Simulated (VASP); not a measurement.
# AcI2 (Fm-3m) in VASP: a series of runs

Runs on AcI2. Level: PBEsol. Tasks: single point.

All numbers are computed with VASP 6.6.1; they aren't measurements. Logs are shortened: lines on timing, memory, paths and dates and some standing lists are left out, and cuts for length are marked.

### Step 1. The cell of the first run

It takes space group Fm-3m (No. 225, cubic). The conventional cell has a = 8.282 Å, b = 8.282 Å, c = 8.282 Å, α = 90.00°, β = 90.00°, γ = 90.00°. Ac (site symmetry m-3m) has 8 I at 3.59 Å within 4.7 Å. I (site symmetry -43m) has 4 Ac at 3.59 Å and 6 I at 4.14 Å within 4.7 Å.

### Step 2. Single point, PBEsol

The input, INCAR:

```
PREC = Accurate
ENCUT = 520
EDIFF = 1E-6
ISMEAR = 0
SIGMA = 0.05
LREAL = F
LASPH = T
NELM = 100
ALGO = Normal
ISIF = 2
LWAVE = F
LCHARG = F
GGA = PS
NBANDS = 20
```

The input, KPOINTS:

```
Automatic mesh
0
Gamma
  8 8 8
```

The input, POSCAR:

```
AcI2
1.0
    0.0000000000      4.1409377908      4.1409377908
    4.1409377908      0.0000000000      4.1409377908
    4.1409377908      4.1409377908      0.0000000000
Ac I
1 2
Direct
    0.0000000000      0.0000000000      0.0000000000
    0.2500000000      0.2500000000      0.2500000000
    0.7500000000      0.7500000000      0.7500000000
```

Potentials or basis: VASP PAW PBE potentials, release 64 (Ac, I).

The run is started by

```bash
$ cat potpaw_PBE.64/Ac/POTCAR potpaw_PBE.64/I/POTCAR > POTCAR
$ mpirun -np 1 vasp_std > vasp.out
```

OUTCAR:

```text
PREC = Accurate
   ENCUT = 520
   EDIFF = 1E-6
   ISMEAR = 0
   LREAL = F
   LASPH = T
   NELM = 100
   ISIF = 2
   GGA = PS

 ion  position               nearest neighbor table
   1  0.000  0.000  0.000-   2 3.59   3 3.59   3 3.59   3 3.59   3 3.59   2 3.59   2 3.59   2 3.59

   2  0.250  0.250  0.250-   1 3.59   1 3.59   1 3.59   1 3.59
   3  0.750  0.750  0.750-   1 3.59   1 3.59   1 3.59   1 3.59

  LATTYP: Found a face centered cubic cell.
 ALAT       =     8.2818755816

  Lattice vectors:

 A1 = (   0.0000000000,   4.1409377908,   4.1409377908)
 A2 = (   4.1409377908,   0.0000000000,   4.1409377908)
 A3 = (   4.1409377908,   4.1409377908,   0.0000000000)

Analysis of symmetry for initial positions (statically):
=====================================================================
 Subroutine PRICEL returns:
 Original cell was already a primitive cell.

 Routine SETGRP: Setting up the symmetry group for a
 face centered cubic supercell.

 Subroutine GETGRP returns: Found 48 space group operations
 (whereof 48 operations were pure point group operations)
 out of a pool of 48 trial point group operations.

The static configuration has the point symmetry O_h .

Analysis of symmetry for dynamics (positions and initial velocities):
=====================================================================
 Subroutine PRICEL returns:
 Original cell was already a primitive cell.

 Routine SETGRP: Setting up the symmetry group for a
 face centered cubic supercell.

 Subroutine GETGRP returns: Found 48 space group operations
 (whereof 48 operations were pure point group operations)
 out of a pool of 48 trial point group operations.

The dynamic configuration has the point symmetry O_h .

 Subroutine INISYM returns: Found 48 space group operations
 (whereof 48 operations are pure point group operations),
 and found     1 'primitive' translations

----------------------------------------------------------------------------------------

                                     Primitive cell

  volume of cell :     142.0124

  direct lattice vectors                    reciprocal lattice vectors
     0.000000000  4.140937791  4.140937791    -0.120745596  0.120745596  0.120745596
     4.140937791  0.000000000  4.140937791     0.120745596 -0.120745596  0.120745596
     4.140937791  4.140937791  0.000000000     0.120745596  0.120745596 -0.120745596

  length of vectors
     5.856170385  5.856170385  5.856170385     0.209137506  0.209137506  0.209137506

  position of ions in fractional coordinates (direct lattice)
     0.000000000  0.000000000  0.000000000
     0.250000000  0.250000000  0.250000000
     0.750000000  0.750000000  0.750000000

  ion indices of the primitive-cell ions
   primitive index   ion index
                 1           1
                 2           2
                 3           3

----------------------------------------------------------------------------------------

 KPOINTS: Automatic mesh

Automatic generation of k-mesh.
 Grid dimensions read from file:
 generate k-points for:    8    8    8

 Generating k-lattice:

  Cartesian coordinates                     Fractional coordinates (reciprocal lattice)
    -0.015093199  0.015093199  0.015093199     0.125000000  0.000000000  0.000000000
     0.015093199 -0.015093199  0.015093199     0.000000000  0.125000000  0.000000000
     0.015093199  0.015093199 -0.015093199     0.000000000  0.000000000  0.125000000

  Length of vectors
     0.026142188  0.026142188  0.026142188

  Shift w.r.t. Gamma in fractional coordinates (k-lattice)
     0.000000000  0.000000000  0.000000000

 Subroutine IBZKPT returns following result:
 ===========================================

 Found     29 irreducible k-points:

 Following reciprocal coordinates:
            Coordinates               Weight
  0.000000  0.000000  0.000000      1.000000
  0.125000  0.000000  0.000000      8.000000
  0.250000  0.000000  0.000000      8.000000
  0.375000  0.000000  0.000000      8.000000
  0.500000  0.000000  0.000000      4.000000
  0.125000  0.125000  0.000000      6.000000
[... 16 lines left out ...]
  0.500000  0.250000  0.125000     48.000000
 -0.375000  0.250000  0.125000     24.000000
 [... further k-points ...]
   k-points           NKPTS =     29   k-points in BZ     NKDIM =     29   number of bands    NBANDS=     20
   number of dos      NEDOS =    301   number of ions     NIONS =      3
   total plane-waves  NPLWV = 110592
   dimension x,y,z NGX =    48 NGY =   48 NGZ =   48
   dimension x,y,z NGXF=    96 NGYF=   96 NGZF=   96
   ions per type =               1   2
   NGX,Y,Z   is equivalent  to a cutoff of  13.63, 13.63, 13.63 a.u.
   NGXF,Y,Z  is equivalent  to a cutoff of  27.25, 27.25, 27.25 a.u.
 SYSTEM =  unknown system
   PREC   = accura    normal or accurate (medium, high low for compatibility)
   ISTART =      0    job   : 0-new  1-cont  2-samecut
   ICHARG =      2    charge: 1-file 2-atom 10-const
   ISPIN  =      1    spin polarized calculation?
   LNONCOLLINEAR =      F non collinear calculations
   LSORBIT =      F    spin-orbit coupling
   LASPH  =      T    aspherical Exc in radial PAW
   ENCUT  =  520.0 eV  38.22 Ry    6.18 a.u.  10.89 10.89 10.89*2*pi/ulx,y,z
   NELM   =    100;   NELMIN=  2; NELMDL= -5     # of ELM steps
   EDIFF  = 0.1E-05   stopping-criterion for ELM
   LREAL  =      F    real-space projection
   EDIFFG = 0.1E-04   stopping-criterion for IOM
   NSW    =      0    number of steps for IOM
   IBRION =     -1    ionic relax: 0-MD 1-quasi-New 2-CG
   NFREE  =      0    steps in history (QN), initial steepest desc. (CG)
   ISIF   =      2    stress and relaxation
   ISYM   =      2    0-nonsym 1-usesym 2-fastsym
   POTIM  = 0.5000    time-step for ionic-motion
   TEBEG  =    0.0;   TEEND  =   0.0 temperature during run
   PSTRESS=    0.0 pullay stress
   NELECT =      25.0000    total number of electrons
   NUPDOWN=      -1.0000    fix difference up-down
   EMIN   =  10.00;   EMAX   =-10.00  energy-range for DOS
   EFERMI =   0.00;   METHOD = LEGACY
   ISMEAR =     0;   SIGMA  =   0.05  broadening in eV -4-tet -1-fermi 0-gaus
   EFERMI_NEDOS =   21; number of points for ismear=-14 and -15
   IALGO  =     38    algorithm
   IMIX   =      4    mixing-type and parameters
     AMIX     =   0.40;   BMIX     =  1.00
     AMIX_MAG =   1.60;   BMIX_MAG =  1.00
  volume/ion in A,a.u.               =      47.34       319.45
  Fermi-wavevector in a.u.,A,eV,Ry     =   0.917514  1.733850 11.453824  0.841832
  Thomas-Fermi vector in A             =   2.042492
   LORBIT       =      0    0 simple, 1 ext, 2 COOP (PROOUT), +10 PAW based schemes
   GGA     = PS    functional components
   LHFCALC =     F    Hartree Fock is set to
   AEXX    =    0.0000 exact exchange contribution
   IVDW    =     0    specifies the selected vdW correction
   LEPSILON=     F    determine dielectric tensor
   LRPA    =     F    only Hartree local field effects (RPA)
 non-spin polarized calculation
 Gauss-broadening in eV      SIGMA  =   0.05
  energy-cutoff  :      520.00
  volume of cell :      142.01
 maximum number of plane-waves:      3860
 NGX is ok and might be reduce to    48
   NGX = 21   NGY = 21   NGZ = 21

 number of electron      25.0000002 magnetization

 Free energy of the ion-electron system (eV)
  ---------------------------------------------------
  ext. energy  EPLUGINS =         0.00000000
  ---------------------------------------------------
  free energy    TOTEN  =       -11.33847939 eV

  energy without entropy =      -11.33395869  energy(sigma->0) =      -11.33621904

 E-fermi :   5.4887     XC(G=0):  -8.2020

 val. band max:        5.4829004989   @ k =  -0.3750   0.3750   0.1250
 cond. band min:       5.5701627586   @ k =   0.2500   0.1250   0.0000
 fundamental gap:      0.0872622597
 Fermi energy:         5.4886569757

 k-point     1 :       0.0000    0.0000    0.0000
  band No.  band energies     occupation
      1     -32.1385      2.00000
      2     -11.7574      2.00000
      3     -11.7574      2.00000
      4     -11.7574      2.00000
      5      -9.4896      2.00000
      6      -8.7953      2.00000
[... 12 lines left out ...]
     19       8.5064      0.00000
     20       8.5070      0.00000

 k-point     2 :       0.1250    0.0000    0.0000
  band No.  band energies     occupation
      1     -32.1384      2.00000
      2     -11.7813      2.00000
      3     -11.7586      2.00000
      4     -11.7586      2.00000
      5      -9.4309      2.00000
      6      -8.8234      2.00000
[... 12 lines left out ...]
     19       8.3732      0.00000
     20       8.3917      0.00000

 k-point     3 :       0.2500    0.0000    0.0000
  band No.  band energies     occupation
      1     -32.1383      2.00000
      2     -11.8349      2.00000
      3     -11.7617      2.00000
      4     -11.7617      2.00000
      5      -9.2971      2.00000
      6      -8.8832      2.00000
[... 12 lines left out ...]
     19       8.1759      0.00000
     20       8.4178      0.00000

 k-point     4 :       0.3750    0.0000    0.0000
  band No.  band energies     occupation
      1     -32.1381      2.00000
      2     -11.8836      2.00000
      3     -11.7648      2.00000
      4     -11.7648      2.00000
      5      -9.1890      2.00000
      6      -8.9161      2.00000
[... 12 lines left out ...]
     19       7.6246      0.00000
     20       8.3563      0.00000

 k-point     5 :       0.5000    0.0000    0.0000
  band No.  band energies     occupation
      1     -32.1380      2.00000
      2     -11.9026      2.00000
      3     -11.7661      2.00000
      4     -11.7661      2.00000
      5      -9.1621      2.00000
      6      -8.9114      2.00000
[... 12 lines left out ...]
     19       7.8972      0.00000
     20       8.1075      0.00000
[... 353 lines left out ...]
      6      -8.9443      2.00000
[... 12 lines left out ...]
     19       7.8520      0.00000
     20       8.0813      0.00000

 k-point    22 :       0.3750    0.2500    0.1250
  band No.  band energies     occupation
      1     -32.1382      2.00000
      2     -11.8558      2.00000
      3     -11.7808      2.00000
      4     -11.7656      2.00000
      5      -9.1878      2.00000
      6      -8.9319      2.00000
[... 12 lines left out ...]
     19       7.9864      0.00000
     20       8.2197      0.00000

 k-point    23 :       0.5000    0.2500    0.1250
  band No.  band energies     occupation
      1     -32.1380      2.00000
      2     -11.8757      2.00000
      3     -11.8022      2.00000
      4     -11.7690      2.00000
      5      -9.0941      2.00000
      6      -8.9596      2.00000
[... 12 lines left out ...]
     19       8.0263      0.00000
     20       8.1669      0.00000

 k-point    24 :      -0.3750    0.2500    0.1250
  band No.  band energies     occupation
      1     -32.1380      2.00000
      2     -11.8815      2.00000
      3     -11.8129      2.00000
      4     -11.7705      2.00000
      5      -9.0750      2.00000
      6      -8.9504      2.00000
[... 12 lines left out ...]
     19       7.8445      0.00000
     20       8.0506      0.00000

 [... further k-points ...]
[... 5 lines left out ...]
  --------------------------------------------------------------------------------------
  -------------------------------------------------------------------------------------
  Total       -3.1659436     -3.1659436     -3.1659436      0.0000000     -0.0000000      0.0000000
  in kB      -35.7180419    -35.7180419    -35.7180419      0.0000000     -0.0000000      0.0000000
  external PRESSURE =     -35.7180419 kB  Pullay stress =       0.0000000 kB

 VOLUME and BASIS-vectors are now :
 -----------------------------------------------------------------------------
  energy-cutoff  :      520.00
  volume of cell :      142.01
      direct lattice vectors                 reciprocal lattice vectors
     0.000000000  4.140937791  4.140937791    -0.120745596  0.120745596  0.120745596
     4.140937791  0.000000000  4.140937791     0.120745596 -0.120745596  0.120745596
     4.140937791  4.140937791  0.000000000     0.120745596  0.120745596 -0.120745596

 POSITION                                       TOTAL-FORCE (eV/Angst)
 -----------------------------------------------------------------------------------
      0.00000      0.00000      0.00000         0.000000      0.000000     -0.000000
      2.07047      2.07047      2.07047         0.000000      0.000000     -0.000000
      6.21141      6.21141      6.21141        -0.000000     -0.000000      0.000000
 -----------------------------------------------------------------------------------
    total drift:                               -0.000000     -0.000000     -0.000000

  FREE ENERGIE OF THE ION-ELECTRON SYSTEM (eV)
  ---------------------------------------------------
  free  energy   TOTEN  =       -11.3384793947 eV

  energy  without entropy=      -11.3339586868  energy(sigma->0) =      -11.33621904
```

It took 66 s on 1 thread of Intel Xeon 6975P-C (Granite Rapids), shared host; peak memory 0.38 GiB.

What came out:

| Item | Value |
| --- | --- |
| Free energy | -11.3385 eV |
| Pressure | -3.6 GPa |
| Band gap on the k mesh | zero (an odd number of electrons rules out a gap without spin polarisation) |

Levels at points of the mesh, in eV from the Fermi level:
```
           k point  band 9  band 10  band 11  band 12  band 13  band 14  band 15  band 16  band 17  band 18
(0.00, 0.00, 0.00)   -5.69    -3.86    -3.86    -3.86    -0.45    -0.19    -0.19     2.33     2.33     2.33
(0.50, 0.00, 0.00)   -5.17    -4.80    -4.57    -4.57     0.25     0.25     0.91     1.58     2.03     2.41
(0.50, 0.50, 0.00)   -5.32    -4.02    -4.02    -3.56    -0.64     0.67     0.79     1.52     1.52     1.87
```

Caveat: the cell stands under tension; the PAW data sets were made with another functional, which shifts forces and pressure a little; spin-orbit coupling is left out, which moves the levels of the heavy elements; an odd number of electrons without spin polarisation forces a metal; a magnetic or distorted state may lie lower.

(Part 1 of 3 ends here.)

The gap in the log of VASP goes by the Fermi energy; the results here count the filled bands.